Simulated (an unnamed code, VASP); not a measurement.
Two plane-wave programs on Ir

INCAR

```
SYSTEM = Ir
PREC     = Accurate       ! precision mode
ENCUT    = 520            ! plane-wave cutoff, eV
EDIFF    = 1E-7           ! SCF threshold, eV
ISMEAR   = 0              ! smearing method
SIGMA    = 0.15           ! smearing width, eV
LREAL    = .False.        ! projectors in reciprocal space
LASPH    = .True.         ! aspherical terms in the spheres
NELM     = 80             ! most SCF steps
ALGO     = Fast           ! electronic algorithm
ISIF     = 2              ! what is computed and relaxed
LWAVE    = .False.        ! write WAVECAR
LCHARG   = .False.        ! write CHGCAR
GGA      = PS             ! functional
NBANDS   = 10             ! bands
```

File KPOINTS:

```
Automatic mesh
0
Gamma
  22 22 22
  0 0 0
```

POSCAR

```
Ir
1.0
    0.0000000000      1.8621090000      1.9772910000
    1.8621090000      0.0000000000      1.9772910000
    1.8621090000      1.8621090000      0.0000000000
Ir
1
Direct
    0.0000000000      0.0000000000      0.0000000000
```

Input for the unnamed code:

```yaml
crystal:
  lattice:
    - [0.0, 1.862109, 1.977291]
    - [1.862109, 0.0, 1.977291]
    - [1.862109, 1.862109, 0.0]
  atoms:
    - { symbol: Ir, position: [0.0, 0.0, 0.0] }
basis:
  ecutwfc: 420
kpoints:
  mp_grid: { grid: [22, 22, 22] }
hamiltonian:
  xc: pbesol
scf:
  occupations: { method: gaussian, width: 0.15 }
output:
  forces: true
  stress: true
  eigenvalues: true
```

Change from the starting cell: strain -0.030 along x and y, +0.030 along z, atoms carried along.

Alike in both runs: task single point; functional PBEsol; k mesh 22 × 22 × 22; occupations gaussian, width 0.15 eV; no spin polarisation.

|  | VASP | unnamed code |
| --- | --- | --- |
| version | VASP 6.6.1 | unnamed code |
| potentials or method | VASP PAW PBE potentials, release 64 (Ir) | scalar-relativistic, plane waves, PAW |
| plane-wave cutoff (eV) | 520 | 420 |
| valence electrons in the cell | 9 | 17 |

The unnamed code gave:

```
gap on the k mesh at the Fermi level (eV)                     : none
pressure (GPa)                                                : 11.0
traceless stress, the component that is largest in VASP (GPa) : -16.88
```

Q: Which values does VASP return?

A: gap on the k mesh at the Fermi level (eV): none; pressure (GPa): 12.3; traceless stress, the component that is largest in VASP (GPa): -16.85.

VASP's potentials were made for PBE, not for PBEsol. A gap of «none» marks a metal or a gap that the smearing closes. VASP's potentials hold 9 valence electrons a cell and the unnamed code's 17, so a difference there can come from the potentials and not from the codes.

Neither program's run includes spin-orbit coupling.

How long it took:

- unnamed code: 8.4 s of wall time on 1 thread of an Intel Xeon Platinum 8259CL (Skylake/Cascade Lake), started by `dft run input.yaml --threads 1 --pin off --max-ram 2560MiB --backend cpu --events-out ev --progress --plain --runs-dir out`.

Each time is that of a single run on a host shared with other jobs, which can slow it. A run may also have computed things that aren't shown. The unnamed code was a development build. These times show the scale of the cost.
